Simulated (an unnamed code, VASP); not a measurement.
## MoS2 in VASP and in the unnamed code

```
CELL_PARAMETERS angstrom
3.14312 0.00000 0.00000
0.00000 6.54009 0.00000
0.00000 0.00000 27.21102
ATOMIC_POSITIONS crystal
S 0.50000 0.19035 0.27562
S 0.00000 0.61709 0.33995
S 0.00000 0.07487 0.37173
S 0.50000 0.50160 0.43606
S 0.50000 0.95938 0.46784
S 0.00000 0.38612 0.53216
S 0.00000 0.84390 0.56394
S 0.50000 0.27063 0.62827
S 0.50000 0.72841 0.66005
S 0.00000 0.15515 0.72438
Mo 0.50000 0.88451 0.32381
Mo 0.00000 0.76903 0.41991
Mo 0.50000 0.65354 0.51602
Mo 0.00000 0.53806 0.61213
Mo 0.50000 0.42257 0.70823
```

Alike in both runs: task single point; functional PBEsol; k mesh 8 × 4 × 1; occupations gaussian, width 0.5 eV; no spin polarisation.

|  | VASP | unnamed code |
| --- | --- | --- |
| version | VASP 6.6.1 | unnamed code |
| potentials or method | VASP PAW PBE potentials, release 64 (S, Mo_sv) | scalar-relativistic, plane waves, PAW |
| plane-wave cutoff (eV) | 520 | 420 |
| valence electrons in the cell | 130 | 130 |

|  | VASP | unnamed code | unnamed code less VASP |
| --- | --- | --- | --- |
| gap on the k mesh at the Fermi level (eV) | none | none | - |
| rms of the force components (eV/Å) | 0.807 | 0.807 | +0.0002 |
| work function, face that differs most (eV) | 5.72 | 5.73 | +0.008 |

VASP's potentials were made for PBE, not for PBEsol. A gap of «none» marks a metal or a gap that the smearing closes. With one functional, cell and mesh, what is left measures potentials, basis and numerics.

Time and hardware:

- unnamed code: 40 s of wall time on 2 threads of an Arm Neoverse V2, started by `dft run input.yaml --threads 2 --pin off --max-ram 5120MiB --backend cpu --events-out ev --progress --plain --runs-dir out`.

Each time is that of a single run on a host shared with other jobs, which can slow it. A time includes anything else that the run computed. The unnamed code was a development build. These times show the scale of the cost.
